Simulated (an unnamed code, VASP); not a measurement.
# CdS: VASP beside the unnamed code

The input POSCAR:

```
CdS
1.0
    0.0000000000      2.7267765870      2.7267765870
    2.7267765870      0.0000000000      2.7267765870
    2.7267765870      2.7267765870      0.0000000000
Cd S
1 1
Direct
    0.0000000000      0.0000000000      0.0000000000
    0.5000000000      0.5000000000      0.5000000000
```

File INCAR.step1:

```
  PREC = Accurate
  ENCUT = 520
  EDIFF = 1E-5
  ISMEAR = 0
  SIGMA = 0.01
  LREAL = False
  LASPH = True
  NELM = 100
  ALGO = Normal
  ISIF = 2
  LWAVE = True
  GGA = PE
  NBANDS = 16
```

Contents of INCAR.step2:

```
  PREC = Accurate
  ENCUT = 520
  EDIFF = 1E-6
  ISMEAR = 0
  SIGMA = 0.01
  LREAL = False
  LASPH = True
  NELM = 100
  ALGO = Normal
  ISIF = 2
  LWAVE = False
  LCHARG = True
  GGA = PE
  LHFCALC = True
  AEXX = 1.0
  ALDAC = 0.0
  AGGAC = 0.0
  PRECFOCK = Normal
  LELF = True
  LVHAR = True
  ISTART = 1
  NBANDS = 16
```

KPOINTS

```
Automatic mesh
0
Gamma
  6 6 6
```

Input for the unnamed code:

```yaml
crystal:
  lattice:
    - [0.0, 2.726776587, 2.726776587]
    - [2.726776587, 0.0, 2.726776587]
    - [2.726776587, 2.726776587, 0.0]
  atoms:
    - { symbol: Cd, position: [0.0, 0.0, 0.0] }
    - { symbol: S, position: [0.5, 0.5, 0.5] }
kpoints:
  mp_grid: { grid: [6, 6, 6] }
  band_path:
    path:
      - [0.0, 0.0, 0.0]
      - [0.5, 0.0, 0.5]
      - [0.625, 0.25, 0.625]
      - [0.375, 0.375, 0.75]
      - [0.5, 0.5, 0.5]
      - [0.5, 0.25, 0.75]
      - [0.0, 0.0, 0.5]
      - [0.0, 0.5, 0.5]
    npoints: 1
hamiltonian:
  xc: hf
scf:
  occupations: { method: fixed }
  n_extra_bands: 4
output:
  forces: true
  stress: true
  eigenvalues: true
```

Alike in both runs: task single point; functional HF; k mesh 6 × 6 × 6; no spin polarisation.

|  | VASP | unnamed code |
| --- | --- | --- |
| version | VASP 6.6.1 | unnamed code |
| potentials or method | VASP PAW PBE potentials, release 64 (Cd, S) | plane waves, PAW |
| plane-wave cutoff (eV) | 520 | 420 |
| occupations | gaussian, width 0.01 eV | fixed |
| valence electrons in the cell | 18 | 26 |

```csv
,VASP,unnamed code,unnamed code less VASP
gap on the k mesh at the Fermi level (eV),7.77,7.85,+0.079
pressure (GPa),7.6,7.5,-0.07
```

VASP's potentials were made for PBE, not for HF. VASP's potentials hold 18 valence electrons a cell and the unnamed code's 26, so a difference there can come from the potentials and not from the codes. The unnamed code's warnings: stress exchange threshold loose, stress scf threshold loose.

Time and hardware:

|  | VASP | unnamed code |
| --- | --- | --- |
| wall time | not given | 46 s |
| run on | 1 core | 2 threads |
| processor | Intel Xeon 8259CL | Arm Neoverse V1 |
| launch command | `mpirun -np 1 vasp_std > vasp.out` | `dft run input.yaml --threads 2 --pin off --max-ram 2211MiB --backend cpu --events-out ev --progress --plain --runs-dir out` |

Each run was timed once on a host shared with other jobs, which can slow it. A time includes anything else that the run computed. The unnamed code was a development build.
